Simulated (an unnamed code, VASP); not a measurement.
## One calculation of Li3ZrN2, two programs

```xyz
6
Lattice="4.4990 0.0000 0.0000 -2.2495 3.8962 0.0000 0.0000 0.0000 3.2563" Properties=species:S:1:pos:R:3 pbc="T T T"
Li    2.2495    0.0000    1.6281
Li    1.1247    1.9481    1.6281
Li   -1.1247    1.9481    1.6281
Zr    0.0000    0.0000    0.0000
N     0.0000    2.5975    0.0000
N     2.2495    1.2987    0.0000
```

Change from the starting cell: species swapped into the NdB2Rh3 type (P6/mmm, No. 191).

Alike in both runs: task relaxation of cell and atoms; functional PBE; k mesh 12 × 12 × 12; occupations gaussian, width 0.1 eV; no spin polarisation.

```csv
,VASP,unnamed code
version,VASP 6.6.1,unnamed code
potentials or method,"VASP PAW PBE potentials, release 64 (Li_sv, Zr_sv, N)","scalar-relativistic, plane waves, PAW"
plane-wave cutoff (eV),600,420
valence electrons in the cell,31,31
```

```tsv
	VASP	unnamed code	unnamed code less VASP
gap on the k mesh at the Fermi level, each at its own relaxed structure (eV)	none	none	-
relaxed volume (Å³/atom)	9.51	9.52	+0.012
relaxed length of the cell vector where the two differ most in proportion (Å)	4.481	4.484	+0.0021
```

A gap of «none» marks a metal or a gap that the smearing closes.

Noted on VASP's run: the cutoff is under 1.25 times that of the potentials, so the pressure is a little rough.

Time and hardware:

- unnamed code: 132 s of wall time on 1 thread of an Intel Xeon at 2.5 GHz (Skylake/Cascade Lake), started by `dft run input.yaml --threads 1 --pin off --max-ram 2560MiB --backend cpu --events-out ev --progress --plain --runs-dir out`.

Each run was timed once on a host shared with other jobs, which can slow it. The unnamed code's time covers its whole relaxation, of 6 steps. The unnamed code was a development build. These times show the scale of the cost.
